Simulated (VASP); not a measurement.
A run of VASP 6.6.1 is set up as follows.

The input INCAR:

```
SYSTEM = TaN
PREC = Accurate ; ENCUT = 520
EDIFF = 1E-8 ; ISMEAR = -1
SIGMA = 0.03 ; LREAL = .False.
LASPH = .True. ; NELM = 60
ALGO = Normal ; ISIF = 2
LWAVE = .False. ; LCHARG = .False.
GGA = PE ; LEFG = .True.
NBANDS = 33
```

File KPOINTS:

```
regular mesh
0
Gamma
  5 5 8
  0 0 0
```

The input POSCAR:

```
TaN
1.0
    5.1149231080      0.0000000000      0.0000000000
   -2.5574615540      4.4296533499      0.0000000000
    0.0000000000      0.0000000000      2.8686978849
Ta N
3 3
Direct
    0.0000000000      0.0000000000      0.0000000000
    0.3333333333      0.6666666667      0.5000000000
    0.6666666667      0.3333333333      0.5000000000
    0.5000000000      0.0000000000      0.0000000000
    0.5000000000      0.5000000000      0.0000000000
    0.0000000000      0.5000000000      0.0000000000
```

Potentials or basis: VASP PAW PBE potentials, release 64 (Ta_pv, N).

The run is started by

```sh
$ cat potpaw_PBE.64/Ta_pv/POTCAR potpaw_PBE.64/N/POTCAR > POTCAR
$ mpirun -np 1 vasp_std > vasp.out
```

(1) What does it give for the band gap on the k mesh?

(2) What does it give for the pressure?

Results:

(1) zero (bands 24 and 25 overlap by 2.28 eV).

(2) 26.7 GPa.

Caveat: the stress differs along the axes, from 24 to 31 GPa; without QUAD_EFG the Cq values of the log hold for a quadrupole moment of 1 mb, not for the nuclei; spin-orbit coupling is left out, which moves the levels of the heavy elements.

Time and hardware: the VASP run behind this (6 atoms in its input) took 59 s of wall time on one MPI rank of Intel Xeon Platinum 8259CL (Skylake/Cascade Lake). The host was shared with other jobs, which can slow a run.
